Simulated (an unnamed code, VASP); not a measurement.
**Two plane-wave programs on ScAl3**

File INCAR:

```
SYSTEM = ScAl3
PREC     = Accurate       ! precision mode
ENCUT    = 520            ! plane-wave cutoff, eV
EDIFF    = 1E-6           ! SCF threshold, eV
ISMEAR   = 0              ! smearing method
SIGMA    = 0.15           ! smearing width, eV
LREAL    = .FALSE.        ! projectors in reciprocal space
LASPH    = .TRUE.         ! aspherical terms in the spheres
NELM     = 60             ! most SCF steps
ALGO     = Fast           ! electronic algorithm
ISIF     = 2              ! what is computed and relaxed
LWAVE    = .FALSE.        ! write WAVECAR
LCHARG   = .FALSE.        ! write CHGCAR
GGA      = PE             ! functional
NBANDS   = 18             ! bands
```

File KPOINTS:

```
regular mesh
0
G
  14 14 14
  0 0 0
```

Contents of POSCAR:

```
ScAl3
1.0
    4.3103270297     -0.8620654059     -0.8620654059
   -0.8620654059      4.3103270297     -0.8620654059
   -0.8620654059     -0.8620654059      4.3103270297
Sc Al
1 3
Direct
    0.0000000000      0.0000000000      0.0000000000
    0.5000000000      0.0000000000      0.5000000000
    0.0000000000      0.5000000000      0.5000000000
    0.5000000000      0.5000000000      0.0000000000
```

Input for the unnamed code:

```yaml
crystal:
  lattice:
    - [4.3103270297, -0.8620654059, -0.8620654059]
    - [-0.8620654059, 4.3103270297, -0.8620654059]
    - [-0.8620654059, -0.8620654059, 4.3103270297]
  atoms:
    - { symbol: Sc, position: [0.0, 0.0, 0.0] }
    - { symbol: Al, position: [0.5, 0.0, 0.5] }
    - { symbol: Al, position: [0.0, 0.5, 0.5] }
    - { symbol: Al, position: [0.5, 0.5, 0.0] }
basis:
  ecutwfc: 420
kpoints:
  mp_grid: { grid: [14, 14, 14] }
hamiltonian:
  xc: pbe
scf:
  occupations: { method: gaussian, width: 0.15 }
output:
  forces: true
  stress: true
  eigenvalues: true
```

Alike in both runs: task single point; functional PBE; k mesh 14 × 14 × 14; occupations gaussian, width 0.15 eV; no spin polarisation.

|  | VASP | unnamed code |
| --- | --- | --- |
| version | VASP 6.6.1 | unnamed code |
| potentials or method | VASP PAW PBE potentials, release 64 (Sc_sv, Al) | scalar-relativistic, plane waves, PAW |
| plane-wave cutoff (eV) | 520 | 420 |
| valence electrons in the cell | 20 | 20 |

|  | VASP | unnamed code | unnamed code less VASP |
| --- | --- | --- | --- |
| gap on the k mesh at the Fermi level (eV) | none | none | - |
| pressure (GPa) | 18.3 | 18.3 | -0.06 |

A gap of «none» marks a metal or a gap that the smearing closes. The functional is the same, so the differences come from potentials, cutoffs and numerics.

Run times:

|  | unnamed code | VASP |
| --- | --- | --- |
| wall time | 4.5 s | not given |
| run on | 1 thread | 1 core |
| processor | Arm Neoverse V2 | virtual AMD Turin |
| launch command | `dft run input.yaml --threads 1 --pin off --max-ram 2560MiB --backend cpu --events-out ev --progress --plain --runs-dir out` | `mpirun -np 1 vasp_std > vasp.out` |

Each run was timed once on a host shared with other jobs, which can slow it. A run may also have computed things that aren't shown. The unnamed code was a development build.
